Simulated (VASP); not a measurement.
CaFe2P2:

```xyz
5
Lattice="-1.9275 1.9275 4.9925 1.9275 -1.9275 4.9925 1.9275 1.9275 -4.9925" Properties=species:S:1:pos:R:3 pbc="T T T"
Ca    0.0000    0.0000    0.0000
Fe    0.0000    1.9275    2.4962
Fe    1.9275    0.0000    2.4962
P     0.0000    0.0000    3.6375
P     0.0000    0.0000    6.3475
```

* Program: VASP 6.6.1
* Task: relaxation of cell and atoms
* Functional: PBEsol
* Potentials or basis: VASP PAW PBE potentials, release 64 (Ca_sv, Fe, P)
* Cutoff: 600 eV
* k mesh: 8 × 8 × 8
* Occupations: gaussian, width 0.1 eV
* Spin: no spin polarisation

At the start: pressure -9.6 GPa; volume 14.84 Å³/atom.

Where does the relaxation end?

Over 5 steps the energy falls by 35.0 meV/atom and the volume is 13.93 Å³/atom (-6.1 %); space group I4/mmm (No. 139, to 0.1 Å) before and after.

Step by step:
| step | energy change (eV) | largest force (eV/Å) | pressure (GPa) | volume (Å³) |
| --- | --- | --- | --- | --- |
| 1 | 0.0000 | 1.0343 | -9.60 | 74.19 |
| 2 | 0.0530 | 1.2124 | 14.58 | 65.05 |
| 3 | -0.1709 | 0.1122 | -0.01 | 69.69 |
| 4 | -0.1709 | 0.0911 | 0.20 | 69.60 |
| 5 | -0.1752 | 0.0150 | 0.05 | 69.64 |

Final structure:
```cif
data_structure
_symmetry_space_group_name_H-M 'P 1'
_symmetry_Int_Tables_number 1
_cell_length_a 5.5484
_cell_length_b 5.5484
_cell_length_c 5.5484
_cell_angle_alpha 140.108
_cell_angle_beta 140.108
_cell_angle_gamma 57.689
_cell_volume 69.64
loop_
_atom_site_label
_atom_site_type_symbol
_atom_site_fract_x
_atom_site_fract_y
_atom_site_fract_z
_atom_site_occupancy
Ca1 Ca 0.00000 0.00000 0.00000 1
Fe1 Fe 0.75000 0.25000 0.50000 1
Fe2 Fe 0.25000 0.75000 0.50000 1
P1 P 0.36149 0.36149 0.00000 1
P2 P 0.63851 0.63851 0.00000 1
```

Caveat: the PAW data sets were made with another functional, which shifts forces and pressure a little; the run has no spin polarisation.

The PBEsol cell relaxation behind this (5 atoms in its input) took 31 min of wall time on one MPI rank of virtual AMD Turin. The command was `mpirun -np 1 vasp_std > vasp.out`. The host was shared, so the time is rough.
